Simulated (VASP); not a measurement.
Input of a VASP 6.6.1 run:

Contents of POSCAR:

```
InSb
1.0
    0.0000000000      3.2391000000      3.2391000000
    3.2391000000      0.0000000000      3.2391000000
    3.2391000000      3.2391000000      0.0000000000
In Sb
1 1
Direct
    0.0000000000      0.0000000000      0.0000000000
    0.7500000000      0.7500000000      0.7500000000
```

Contents of INCAR.step1:

```
PREC = Accurate ; ENCUT = 600
ISMEAR = -1 ; SIGMA = 0.1
LREAL = False ; LASPH = True
NELM = 80 ; GGA = PE
ALGO = Normal ; EDIFF = 1E-4
LWAVE = True ; LCHARG = False
```

INCAR.step2

```
PREC = Accurate ; ENCUT = 600
EDIFF = 1E-6 ; ISMEAR = -1
SIGMA = 0.1 ; LREAL = False
LASPH = True ; NELM = 80
ALGO = Normal ; ISIF = 3
LWAVE = False ; LCHARG = False
METAGGA = R2SCAN ; LMIXTAU = True
IBRION = 2 ; NSW = 100
EDIFFG = -0.002 ; ISTART = 1
```

File KPOINTS:

```
Automatic mesh
0
Gamma
  10 10 10
```

Potentials or basis: VASP PAW PBE potentials, release 64 (In_d, Sb).

The run is started by

```console
$ cat potpaw_PBE.64/In_d/POTCAR potpaw_PBE.64/Sb/POTCAR > POTCAR
$ cp INCAR.step1 INCAR
$ mpirun -np 1 vasp_std > vasp.out
$ cp INCAR.step2 INCAR
$ mpirun -np 1 vasp_std > vasp.out
```

Task: Estimate the band gap on the k mesh.

Result: 0.02 eV.

Task: Estimate the relaxed cell.

Result: a = 4.637 Å, b = 4.637 Å, c = 4.637 Å, α = 60.00°, β = 60.00°, γ = 60.00°.

The path:
```
step  energy change (eV)  largest force (eV/Å)  pressure (GPa)  volume (Å³)
   1              0.0000                0.0000            1.73        67.97
   2             -0.0107                0.0000           -0.72        71.64
   3             -0.0132                0.0000            0.01        70.49
```

Caveat: the smearing spreads over this small gap; semilocal functionals underestimate gaps, and a narrow one can read as zero; the PAW data sets were made with another functional, which shifts forces and pressure a little; spin-orbit coupling is left out, which moves the levels of the heavy elements. Zero-point motion and thermal expansion aren't in these numbers.

Cost: the r2SCAN cell relaxation behind this (2 atoms in its input) took 6.7 min of wall time on one MPI rank of Intel Xeon Platinum 8488C (Sapphire Rapids). The host was shared with other jobs.
